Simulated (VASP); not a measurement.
# Tl (Im-3m) in VASP: notebook, part 2 of 3

VASP 6.6.1. Earlier steps stand in the parts before.

## (3) Single point, r2SCAN

This run uses another cell than the first one, of 22.52 Å³/atom.

POSCAR

```
Tl
1.0
   -1.7789952751      1.7789952751      1.7789952751
    1.7789952751     -1.7789952751      1.7789952751
    1.7789952751      1.7789952751     -1.7789952751
Tl
1
Direct
    0.0000000000      0.0000000000      0.0000000000
```

INCAR.step1

```
PREC = Accurate ; ENCUT = 520
ISMEAR = -1 ; SIGMA = 0.05
LREAL = F ; LASPH = T
NELM = 100 ; NBANDS = 12
GGA = PE ; ALGO = Normal
EDIFF = 1E-4 ; LWAVE = T
LCHARG = F
```

INCAR.step2

```
PREC = Accurate ; ENCUT = 520
EDIFF = 1E-7 ; ISMEAR = -1
SIGMA = 0.05 ; LREAL = F
LASPH = T ; NELM = 100
ALGO = Normal ; ISIF = 2
LWAVE = F ; LCHARG = T
METAGGA = R2SCAN ; LMIXTAU = T
LELF = T ; LVHAR = T
NBANDS = 12 ; ISTART = 1
```

KPOINTS

```
regular mesh
0
Gamma
  10 10 10
```

Potentials or basis: VASP PAW PBE potentials, release 64 (Tl_d).

Run with:

```
> cat potpaw_PBE.64/Tl_d/POTCAR > POTCAR
> cp INCAR.step1 INCAR
> mpirun -np 1 vasp_std > vasp.out
> cp INCAR.step2 INCAR
> mpirun -np 1 vasp_std > vasp.out
```

OUTCAR:

```text
PREC = Accurate
   ENCUT = 520
   EDIFF = 1E-7
   ISMEAR = -1
   LREAL = F
   LASPH = T
   NELM = 100
   ISIF = 2
   METAGGA = R2SCAN
   ISTART = 1

 ion  position               nearest neighbor table
   1  0.000  0.000  0.000-

  LATTYP: Found a body centered cubic cell.
 ALAT       =     3.5579905502

  Lattice vectors:

 A1 = (  -1.7789952751,   1.7789952751,   1.7789952751)
 A2 = (   1.7789952751,  -1.7789952751,   1.7789952751)
 A3 = (   1.7789952751,   1.7789952751,  -1.7789952751)

Analysis of symmetry for initial positions (statically):
=====================================================================
 Subroutine PRICEL returns:
 Original cell was already a primitive cell.

 Routine SETGRP: Setting up the symmetry group for a
 body centered cubic supercell.

 Subroutine GETGRP returns: Found 48 space group operations
 (whereof 48 operations were pure point group operations)
 out of a pool of 48 trial point group operations.

The static configuration has the point symmetry O_h .

Analysis of symmetry for dynamics (positions and initial velocities):
=====================================================================
 Subroutine PRICEL returns:
 Original cell was already a primitive cell.

 Routine SETGRP: Setting up the symmetry group for a
 body centered cubic supercell.

 Subroutine GETGRP returns: Found 48 space group operations
 (whereof 48 operations were pure point group operations)
 out of a pool of 48 trial point group operations.

The dynamic configuration has the point symmetry O_h .

 Subroutine INISYM returns: Found 48 space group operations
 (whereof 48 operations are pure point group operations),
 and found     1 'primitive' translations

----------------------------------------------------------------------------------------

                                     Primitive cell

  volume of cell :      22.5208

  direct lattice vectors                    reciprocal lattice vectors
    -1.778995275  1.778995275  1.778995275     0.000000000  0.281057520  0.281057520
     1.778995275 -1.778995275  1.778995275     0.281057520  0.000000000  0.281057520
     1.778995275  1.778995275 -1.778995275     0.281057520  0.281057520  0.000000000

  length of vectors
     3.081310203  3.081310203  3.081310203     0.397475357  0.397475357  0.397475357

  position of ions in fractional coordinates (direct lattice)
     0.000000000  0.000000000  0.000000000

  ion indices of the primitive-cell ions
   primitive index   ion index
                 1           1

----------------------------------------------------------------------------------------

 KPOINTS: regular mesh

Automatic generation of k-mesh.
 Grid dimensions read from file:
 generate k-points for:   10   10   10

 Generating k-lattice:

  Cartesian coordinates                     Fractional coordinates (reciprocal lattice)
     0.000000000  0.028105752  0.028105752     0.100000000  0.000000000  0.000000000
     0.028105752  0.000000000  0.028105752     0.000000000  0.100000000  0.000000000
     0.028105752  0.028105752  0.000000000     0.000000000  0.000000000  0.100000000

  Length of vectors
     0.039747536  0.039747536  0.039747536

  Shift w.r.t. Gamma in fractional coordinates (k-lattice)
     0.000000000  0.000000000  0.000000000

 Subroutine IBZKPT returns following result:
 ===========================================

 Found     47 irreducible k-points:

 Following reciprocal coordinates:
            Coordinates               Weight
  0.000000  0.000000  0.000000      1.000000
  0.100000  0.000000  0.000000     12.000000
  0.200000  0.000000  0.000000     12.000000
  0.300000  0.000000  0.000000     12.000000
  0.400000  0.000000  0.000000     12.000000
  0.500000  0.000000  0.000000      6.000000
[... 16 lines left out ...]
  0.300000  0.300000  0.100000      8.000000
 -0.300000  0.300000  0.100000     24.000000
 [... further k-points ...]
   k-points           NKPTS =     47   k-points in BZ     NKDIM =     47   number of bands    NBANDS=     12
   number of dos      NEDOS =    301   number of ions     NIONS =      1
   total plane-waves  NPLWV =  13824
   dimension x,y,z NGX =    24 NGY =   24 NGZ =   24
   dimension x,y,z NGXF=    48 NGYF=   48 NGZF=   48
   ions per type =               1
   NGX,Y,Z   is equivalent  to a cutoff of  12.95, 12.95, 12.95 a.u.
   NGXF,Y,Z  is equivalent  to a cutoff of  25.90, 25.90, 25.90 a.u.
 SYSTEM =  unknown system
   PREC   = accura    normal or accurate (medium, high low for compatibility)
   ISTART =      1    job   : 0-new  1-cont  2-samecut
   ICHARG =      0    charge: 1-file 2-atom 10-const
   ISPIN  =      1    spin polarized calculation?
   LNONCOLLINEAR =      F non collinear calculations
   LSORBIT =      F    spin-orbit coupling
   LASPH  =      T    aspherical Exc in radial PAW
   ENCUT  =  520.0 eV  38.22 Ry    6.18 a.u.   5.73  5.73  5.73*2*pi/ulx,y,z
   NELM   =    100;   NELMIN=  2; NELMDL=  0     # of ELM steps
   EDIFF  = 0.1E-06   stopping-criterion for ELM
   LREAL  =      F    real-space projection
   EDIFFG = 0.1E-05   stopping-criterion for IOM
   NSW    =      0    number of steps for IOM
   IBRION =     -1    ionic relax: 0-MD 1-quasi-New 2-CG
   NFREE  =      0    steps in history (QN), initial steepest desc. (CG)
   ISIF   =      2    stress and relaxation
   ISYM   =      2    0-nonsym 1-usesym 2-fastsym
   POTIM  = 0.5000    time-step for ionic-motion
   TEBEG  =    0.0;   TEEND  =   0.0 temperature during run
   PSTRESS=    0.0 pullay stress
   NELECT =      13.0000    total number of electrons
   NUPDOWN=      -1.0000    fix difference up-down
   EMIN   =  10.00;   EMAX   =-10.00  energy-range for DOS
   EFERMI =   0.00;   METHOD = LEGACY
   ISMEAR =    -1;   SIGMA  =   0.05  broadening in eV -4-tet -1-fermi 0-gaus
   EFERMI_NEDOS =   21; number of points for ismear=-14 and -15
   IALGO  =     38    algorithm
   IMIX   =      4    mixing-type and parameters
     AMIX     =   0.40;   BMIX     =  1.00
     AMIX_MAG =   1.60;   BMIX_MAG =  1.00
  volume/ion in A,a.u.               =      22.52       151.98
  Fermi-wavevector in a.u.,A,eV,Ry     =   1.363100  2.575886 25.280203  1.858043
  Thomas-Fermi vector in A             =   2.489533
   LORBIT       =      0    0 simple, 1 ext, 2 COOP (PROOUT), +10 PAW based schemes
   METAGGA = R2SCAN    functional components
   LHFCALC =     F    Hartree Fock is set to
   AEXX    =    0.0000 exact exchange contribution
   IVDW    =     0    specifies the selected vdW correction
   LEPSILON=     F    determine dielectric tensor
   LRPA    =     F    only Hartree local field effects (RPA)
 non-spin polarized calculation
  energy-cutoff  :      520.00
  volume of cell :       22.52
 maximum number of plane-waves:       618
   NGX = 11   NGY = 11   NGZ = 11

 number of electron      12.9999998 magnetization

 Free energy of the ion-electron system (eV)
  ---------------------------------------------------
  ext. energy  EPLUGINS =         0.00000000
  ---------------------------------------------------
  free energy    TOTEN  =       -52.83157024 eV

  energy without entropy =      -52.82898153  energy(sigma->0) =      -52.83027589

 E-fermi :   9.3754     XC(G=0): -12.2489

 val. band max:        9.3071584706   @ k =  -0.4000  -0.4000   0.2000
 cond. band min:       9.4187457972   @ k =   0.5000   0.5000   0.5000
 fundamental gap:      0.1115873266
 Fermi energy:         9.3754015551

 k-point     1 :       0.0000    0.0000    0.0000
  band No.  band energies     occupation
      1      -3.3624      2.00000
      2      -3.3624      2.00000
      3      -3.3624      2.00000
      4      -2.9789      2.00000
      5      -2.5844      2.00000
      6      -2.5844      2.00000
      7      22.9633      0.00000
      8      22.9633      0.00000
      9      22.9633      0.00000
     10      23.6011      0.00000
     11      23.6011      0.00000
     12      23.6011      0.00000
[... 331 lines left out ...]
 k-point    24 :      -0.3000    0.3000    0.1000
  band No.  band energies     occupation
      1      -3.4780      2.00000
      2      -3.4681      2.00000
      3      -2.8257      2.00000
      4      -2.6455      2.00000
      5      -2.5638      2.00000
      6       0.2147      2.00000
      7      12.3583      0.00000
      8      17.4417      0.00000
      9      18.1935      0.00000
     10      22.8440      0.00000
     11      24.2015      0.00000
     12      24.3189      0.00000

 [... further k-points ...]

------------------------ aborting loop because EDIFF is reached ----------------------------------------

  FORCE on cell =-STRESS in cart. coord.  units (eV):
  Direction    XX          YY          ZZ          XY          YZ          ZX
  --------------------------------------------------------------------------------------
  -------------------------------------------------------------------------------------
  Total        2.8212674      2.8212674      2.8212674     -0.0000000      0.0000000     -0.0000000
  in kB      200.7106701    200.7106701    200.7106701     -0.0000000      0.0000000     -0.0000000
  external PRESSURE =     200.7106701 kB  Pullay stress =       0.0000000 kB

 VOLUME and BASIS-vectors are now :
 -----------------------------------------------------------------------------
  energy-cutoff  :      520.00
  volume of cell :       22.52
      direct lattice vectors                 reciprocal lattice vectors
    -1.778995275  1.778995275  1.778995275     0.000000000  0.281057520  0.281057520
     1.778995275 -1.778995275  1.778995275     0.281057520  0.000000000  0.281057520
     1.778995275  1.778995275 -1.778995275     0.281057520  0.281057520  0.000000000

 POSITION                                       TOTAL-FORCE (eV/Angst)
 -----------------------------------------------------------------------------------
      0.00000      0.00000      0.00000         0.000000      0.000000      0.000000
 -----------------------------------------------------------------------------------
    total drift:                                0.000000      0.000000      0.000000

  FREE ENERGIE OF THE ION-ELECTRON SYSTEM (eV)
  ---------------------------------------------------
  free  energy   TOTEN  =       -52.8315702390 eV

  energy  without entropy=      -52.8289815329  energy(sigma->0) =      -52.83027589
```

OUTCAR.step1:

```text
PREC = Accurate
   ENCUT = 520
   ISMEAR = -1
   LREAL = F
   LASPH = T
   NELM = 100
[... 573 lines left out ...]

 POSITION                                       TOTAL-FORCE (eV/Angst)
 -----------------------------------------------------------------------------------
      0.00000      0.00000      0.00000         0.000000     -0.000000      0.000000
 -----------------------------------------------------------------------------------
    total drift:                                0.000000      0.000000      0.000000

  FREE ENERGIE OF THE ION-ELECTRON SYSTEM (eV)
  ---------------------------------------------------
  free  energy   TOTEN  =        -1.8088619939 eV

  energy  without entropy=       -1.8062167628  energy(sigma->0) =       -1.80753938
```

OSZICAR.step1:

```text
N       E                     dE             d eps       ncg     rms          rms(c)
DAV:   1     0.548327040232E+02    0.54833E+02   -0.68387E+03  1176   0.970E+02
DAV:   2    -0.112414443712E+01   -0.55957E+02   -0.54679E+02  1292   0.228E+02
DAV:   3    -0.185669870931E+01   -0.73255E+00   -0.73209E+00  1372   0.233E+01
DAV:   4    -0.185974163610E+01   -0.30429E-02   -0.30428E-02  1200   0.174E+00
DAV:   5    -0.185977321643E+01   -0.31580E-04   -0.31581E-04  1316   0.169E-01    0.497E+00
DAV:   6    -0.181872524231E+01    0.41048E-01   -0.56551E-02  1192   0.252E+00    0.326E+00
DAV:   7    -0.180954010043E+01    0.91851E-02   -0.25451E-02  1208   0.167E+00    0.880E-01
DAV:   8    -0.180885960573E+01    0.68049E-03   -0.20571E-03  1208   0.453E-01    0.468E-02
DAV:   9    -0.180886199395E+01   -0.23882E-05   -0.13942E-05   676   0.419E-02
   1 F= -.18088620E+01 E0= -.18075394E+01  d E =-.264523E-02
```

It took 25 s on 1 thread of Intel Xeon 6975P-C (Granite Rapids), shared host; peak memory 0.14 GiB.

Results:

| Item | Value |
| --- | --- |
| Free energy | -52.8316 eV |
| Pressure | 20.1 GPa |
| Band gap on the k mesh | zero (an odd number of electrons rules out a gap without spin polarisation) |

Caveat: the cell stands under pressure; the PAW data sets were made with another functional, which shifts forces and pressure a little; spin-orbit coupling is left out, which moves the levels of the heavy elements.

## (4) Single point, r2SCAN

This run uses another cell than the first one, of 24.89 Å³/atom.

POSCAR

```
Tl
1.0
   -1.8392952532      1.8392952532      1.8392952532
    1.8392952532     -1.8392952532      1.8392952532
    1.8392952532      1.8392952532     -1.8392952532
Tl
1
Direct
    0.0000000000      0.0000000000      0.0000000000
```

INCAR.step1

```
SYSTEM = Tl
ALGO = Normal ; EDIFF = 1E-4
ENCUT = 520 ; GGA = PE
ISMEAR = -1 ; LASPH = .True.
LCHARG = .False. ; LREAL = .False.
LWAVE = .True. ; NBANDS = 12
NELM = 80 ; PREC = Accurate
SIGMA = 0.05
```

INCAR.step2

```
SYSTEM = Tl
ALGO = Normal ; EDIFF = 1E-6
ENCUT = 520 ; ISIF = 2
ISMEAR = -1 ; ISTART = 1
LASPH = .True. ; LCHARG = .False.
LMIXTAU = .True. ; LREAL = .False.
LWAVE = .False. ; METAGGA = R2SCAN
NBANDS = 12 ; NELM = 80
PREC = Accurate ; SIGMA = 0.05
```

KPOINTS

```
k-points
0
Gamma
  10 10 10
  0 0 0
```

Potentials or basis: VASP PAW PBE potentials, release 64 (Tl_d).

Run with:

```
> cat potpaw_PBE.64/Tl_d/POTCAR > POTCAR
> cp INCAR.step1 INCAR
> mpirun -np 1 vasp_std > vasp.out
> cp INCAR.step2 INCAR
> mpirun -np 1 vasp_std > vasp.out
```

OUTCAR:

```text
SYSTEM = Tl
   EDIFF = 1E-6
   ENCUT = 520
   ISIF = 2
   ISMEAR = -1
   ISTART = 1
   LASPH = .True.
   LREAL = .False.
   METAGGA = R2SCAN
   NELM = 80
   PREC = Accurate

 ion  position               nearest neighbor table
   1  0.000  0.000  0.000-

  LATTYP: Found a body centered cubic cell.
 ALAT       =     3.6785905064

  Lattice vectors:

 A1 = (  -1.8392952532,   1.8392952532,   1.8392952532)
 A2 = (   1.8392952532,  -1.8392952532,   1.8392952532)
[... 537 lines left out ...]
     11      22.1477      0.00000
     12      22.2632      0.00000

 [... further k-points ...]

------------------------ aborting loop because EDIFF is reached ----------------------------------------

  FORCE on cell =-STRESS in cart. coord.  units (eV):
  Direction    XX          YY          ZZ          XY          YZ          ZX
  --------------------------------------------------------------------------------------
  -------------------------------------------------------------------------------------
  Total        1.5516767      1.5516767      1.5516767      0.0000000     -0.0000000     -0.0000000
  in kB       99.8843556     99.8843556     99.8843556      0.0000000     -0.0000000     -0.0000000
  external PRESSURE =      99.8843556 kB  Pullay stress =       0.0000000 kB

 VOLUME and BASIS-vectors are now :
 -----------------------------------------------------------------------------
  energy-cutoff  :      520.00
  volume of cell :       24.89
      direct lattice vectors                 reciprocal lattice vectors
    -1.839295253  1.839295253  1.839295253     0.000000000  0.271843250  0.271843250
     1.839295253 -1.839295253  1.839295253     0.271843250  0.000000000  0.271843250
     1.839295253  1.839295253 -1.839295253     0.271843250  0.271843250  0.000000000

 POSITION                                       TOTAL-FORCE (eV/Angst)
 -----------------------------------------------------------------------------------
      0.00000      0.00000      0.00000         0.000000     -0.000000      0.000000
 -----------------------------------------------------------------------------------
    total drift:                                0.000000      0.000000     -0.000000

  FREE ENERGIE OF THE ION-ELECTRON SYSTEM (eV)
  ---------------------------------------------------
  free  energy   TOTEN  =       -53.0492704697 eV

  energy  without entropy=      -53.0461585802  energy(sigma->0) =      -53.04771452
```

OUTCAR.step1:

```text
SYSTEM = Tl
   EDIFF = 1E-4
   ENCUT = 520
   GGA = PE
   ISMEAR = -1
   LASPH = .True.
   LREAL = .False.
[... 575 lines left out ...]
 -----------------------------------------------------------------------------------
      0.00000      0.00000      0.00000         0.000000     -0.000000     -0.000000
 -----------------------------------------------------------------------------------
    total drift:                                0.000000      0.000000      0.000000

  FREE ENERGIE OF THE ION-ELECTRON SYSTEM (eV)
  ---------------------------------------------------
  free  energy   TOTEN  =        -2.0484733353 eV

  energy  without entropy=       -2.0453124671  energy(sigma->0) =       -2.04689290
```

Run time: 17 s. Hardware: 1 thread of Intel Xeon 6975P-C (Granite Rapids), shared host; peak memory 0.15 GiB.

Results:

| Quantity | Value |
| --- | --- |
| Free energy | -53.0493 eV |
| Pressure | 10.0 GPa |
| Band gap on the k mesh | zero (an odd number of electrons rules out a gap without spin polarisation) |

Caveat: the cell stands under pressure; the PAW data sets were made with another functional, which shifts forces and pressure a little; spin-orbit coupling is left out, which moves the levels of the heavy elements.

(Continued in part 3 of 3.)

The gap in the log of VASP goes by the Fermi energy; the results here count the filled bands.